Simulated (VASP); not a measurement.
**AlRu: single point with PBEsol**

The system is AlRu.

```xyz
2
Lattice="2.9763 0.0000 0.0000 0.0000 2.9763 0.0000 0.0000 0.0000 2.9763" Properties=species:S:1:pos:R:3 pbc="T T T"
Al    0.0000    0.0000    0.0000
Ru    1.4882    1.4882    1.4882
```

- Program: VASP 6.6.1
- Task: single point
- Functional: PBEsol
- Potentials or basis: VASP PAW PBE potentials, release 64 (Al, Ru_pv)
- Cutoff: 500 eV
- k mesh: 14 × 14 × 14
- Occupations: gaussian, width 0.1 eV
- Spin: no spin polarisation

```json
{
 "Pressure": "0.1 GPa",
 "Band gap on the k mesh": "zero (an odd number of electrons rules out a gap without spin polarisation)"
}
```

Levels at points of the mesh, in eV from the Fermi level:
| k point | band 5 | band 6 | band 7 | band 8 | band 9 | band 10 | band 11 | band 12 | band 13 | band 14 |
| --- | --- | --- | --- | --- | --- | --- | --- | --- | --- | --- |
| (0.00, 0.00, 0.00) | -3.67 | -3.67 | 0.20 | 0.20 | 0.20 | 6.15 | 6.15 | 6.15 | 11.09 | 11.09 |
| (0.50, 0.00, 0.00) | -5.50 | -2.85 | -1.63 | -1.63 | 0.46 | 2.34 | 7.44 | 11.08 | 11.08 | 12.00 |
| (0.50, 0.50, 0.00) | -3.15 | -1.38 | -1.38 | -1.19 | -1.19 | 1.57 | 5.38 | 6.44 | 10.72 | 12.00 |
| (0.50, 0.50, 0.50) | -4.72 | -4.72 | 1.67 | 1.67 | 2.70 | 4.14 | 4.14 | 4.14 | 8.72 | 8.72 |

Run time: 22 s on 1 thread of Intel Xeon 8481C, on a shared host, peak memory 0.17 GiB.

Caveat: the PAW data sets were made with another functional, which shifts forces and pressure a little.
